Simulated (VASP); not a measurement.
# SnTe (Fm-3m) in VASP: notebook, part 2 of 2

VASP 6.6.1. The steps go on from the part before.

### Step 3. Single point, r2SCAN+D3(BJ) (33.19 Å³/atom)

This run uses another cell than the first one, of 33.19 Å³/atom.

POSCAR

```
SnTe
1.0
    0.0000000000      3.2137030217      3.2137030217
    3.2137030217      0.0000000000      3.2137030217
    3.2137030217      3.2137030217      0.0000000000
Sn Te
1 1
Direct
    0.5000000000      0.5000000000      0.5000000000
    0.0000000000      0.0000000000      0.0000000000
```

INCAR.step1

```
PREC = Accurate ; ENCUT = 550
ISMEAR = 0 ; SIGMA = 0.05
LREAL = F ; LASPH = T
NELM = 120 ; NBANDS = 17
GGA = PE ; ALGO = Normal
EDIFF = 1E-5 ; LWAVE = T
LCHARG = F ; GGA_COMPAT = F
```

INCAR.step2

```
PREC = Accurate ; ENCUT = 550
EDIFF = 1E-6 ; ISMEAR = 0
SIGMA = 0.05 ; LREAL = F
LASPH = T ; NELM = 120
ALGO = Normal ; ISIF = 2
LWAVE = F ; LCHARG = F
METAGGA = R2SCAN ; LMIXTAU = T
IVDW = 12 ; VDW_S6 = 1.0
VDW_S8 = 0.78981345 ; VDW_A1 = 0.49484001
VDW_A2 = 5.73083694 ; NBANDS = 17
ISTART = 1 ; GGA_COMPAT = F
```

KPOINTS

```
Automatic mesh
0
Gamma
  6 6 6
```

Potentials or basis: VASP PAW PBE potentials, release 64 (Sn_d, Te).

Run with:

```console
$ cat potpaw_PBE.64/Sn_d/POTCAR potpaw_PBE.64/Te/POTCAR > POTCAR
$ cp INCAR.step1 INCAR
$ mpirun -np 1 vasp_std > vasp.out
$ cp INCAR.step2 INCAR
$ mpirun -np 1 vasp_std > vasp.out
```

OUTCAR:

```text
PREC = Accurate
   ENCUT = 550
   EDIFF = 1E-6
   ISMEAR = 0
   LREAL = F
   LASPH = T
   NELM = 120
   ISIF = 2
   METAGGA = R2SCAN
   IVDW = 12
   ISTART = 1
 IVDW          = 12

 ion  position               nearest neighbor table
   1  0.500  0.500  0.500-   2 3.21   2 3.21   2 3.21   2 3.21   2 3.21   2 3.21
   2  0.000  0.000  0.000-   1 3.21   1 3.21   1 3.21   1 3.21   1 3.21   1 3.21

  LATTYP: Found a face centered cubic cell.
 ALAT       =     6.4274060434

  Lattice vectors:

 A1 = (   0.0000000000,   3.2137030217,   3.2137030217)
 A2 = (   3.2137030217,   0.0000000000,   3.2137030217)
 A3 = (   3.2137030217,   3.2137030217,   0.0000000000)

Analysis of symmetry for initial positions (statically):
=====================================================================
 Subroutine PRICEL returns:
 Original cell was already a primitive cell.

 Routine SETGRP: Setting up the symmetry group for a
 face centered cubic supercell.

 Subroutine GETGRP returns: Found 48 space group operations
 (whereof 48 operations were pure point group operations)
 out of a pool of 48 trial point group operations.

The static configuration has the point symmetry O_h .

Analysis of symmetry for dynamics (positions and initial velocities):
=====================================================================
 Subroutine PRICEL returns:
 Original cell was already a primitive cell.

 Routine SETGRP: Setting up the symmetry group for a
 face centered cubic supercell.

 Subroutine GETGRP returns: Found 48 space group operations
 (whereof 48 operations were pure point group operations)
 out of a pool of 48 trial point group operations.

The dynamic configuration has the point symmetry O_h .

 Subroutine INISYM returns: Found 48 space group operations
 (whereof 48 operations are pure point group operations),
 and found     1 'primitive' translations

[... 102 lines left out ...]
   IALGO  =     38    algorithm
   IMIX   =      4    mixing-type and parameters
     AMIX     =   0.40;   BMIX     =  1.00
     AMIX_MAG =   1.60;   BMIX_MAG =  1.00
  volume/ion in A,a.u.               =      33.19       223.98
  Fermi-wavevector in a.u.,A,eV,Ry     =   1.097495  2.073964 16.388144  1.204495
  Thomas-Fermi vector in A             =   2.233856
   LORBIT       =      0    0 simple, 1 ext, 2 COOP (PROOUT), +10 PAW based schemes
   METAGGA = R2SCAN    functional components
   LHFCALC =     F    Hartree Fock is set to
   AEXX    =    0.0000 exact exchange contribution
   IVDW    =    12    specifies the selected vdW correction
   LEPSILON=     F    determine dielectric tensor
   LRPA    =     F    only Hartree local field effects (RPA)
 non-spin polarized calculation
 Gauss-broadening in eV      SIGMA  =   0.05
  energy-cutoff  :      550.00
  volume of cell :       66.38
 maximum number of plane-waves:      1964
   NGX = 17   NGY = 17   NGZ = 17

 number of electron      20.0000006 magnetization

 Free energy of the ion-electron system (eV)
  ---------------------------------------------------
  ext. energy  EPLUGINS =         0.00000000
  ---------------------------------------------------
  free energy    TOTEN  =       -50.68002048 eV

  energy without entropy =      -50.68000794  energy(sigma->0) =      -50.68001421

 E-fermi :   6.3275     XC(G=0):  -9.7844

 val. band max:        6.2223782041   @ k =   0.5000   0.0000   0.0000
 cond. band min:       6.4326780092   @ k =   0.5000   0.0000   0.0000
 fundamental gap:      0.2102998051
 Fermi energy:         6.3275281049

 k-point     1 :       0.0000    0.0000    0.0000
  band No.  band energies     occupation
      1     -16.4616      2.00000
      2     -16.4616      2.00000
      3     -16.4544      2.00000
      4     -16.4544      2.00000
      5     -16.4544      2.00000
      6      -6.7654      2.00000
[... 297 lines left out ...]
      4     -16.4488      2.00000
      5     -16.4458      2.00000
      6      -5.2187      2.00000
[... 9 lines left out ...]
     16      16.4960      0.00000
     17      17.7488      0.00000

------------------------ aborting loop because EDIFF is reached ----------------------------------------

 Edisp (eV)   -0.35375

 E8    (eV) :    -0.1317

  FORCE on cell =-STRESS in cart. coord.  units (eV):
  Direction    XX          YY          ZZ          XY          YZ          ZX
  --------------------------------------------------------------------------------------
  -------------------------------------------------------------------------------------
  Total      -0.73331    -0.73331    -0.73331     0.00000    -0.00000     0.00000
  in kB     -17.69907   -17.69907   -17.69907     0.00000    -0.00000     0.00000
  external pressure =      -17.70 kB  Pullay stress =        0.00 kB

 VOLUME and BASIS-vectors are now :
 -----------------------------------------------------------------------------
  energy-cutoff  :      550.00
  volume of cell :       66.38
      direct lattice vectors                 reciprocal lattice vectors
     0.000000000  3.213703022  3.213703022    -0.155583760  0.155583760  0.155583760
     3.213703022  0.000000000  3.213703022     0.155583760 -0.155583760  0.155583760
     3.213703022  3.213703022  0.000000000     0.155583760  0.155583760 -0.155583760

 POSITION                                       TOTAL-FORCE (eV/Angst)
 -----------------------------------------------------------------------------------
      3.21370      3.21370      3.21370         0.000000     -0.000000     -0.000000
      0.00000      0.00000      0.00000         0.000000      0.000000      0.000000
 -----------------------------------------------------------------------------------
    total drift:                                0.000000      0.000000      0.000000

  FREE ENERGIE OF THE ION-ELECTRON SYSTEM (eV)
  ---------------------------------------------------
  free  energy   TOTEN  =       -51.0337656978 eV

  energy  without entropy=      -51.0337531571  energy(sigma->0) =      -51.03375943
```

It took 79 s on 1 thread of Intel Xeon 8481C, shared host; peak memory 0.23 GiB.

Results:

```
Free energy                : -51.0338 eV
Pressure                   : -1.8 GPa
Band gap on the k mesh     : 0.21 eV
Dispersion energy per atom : -0.177 eV
```

Caveat: three body term missing; semilocal functionals underestimate gaps, and a narrow one can read as zero; the PAW data sets were made with another functional, which shifts forces and pressure a little; spin-orbit coupling is left out, which moves the levels of the heavy elements. A k mesh can miss the band edges.
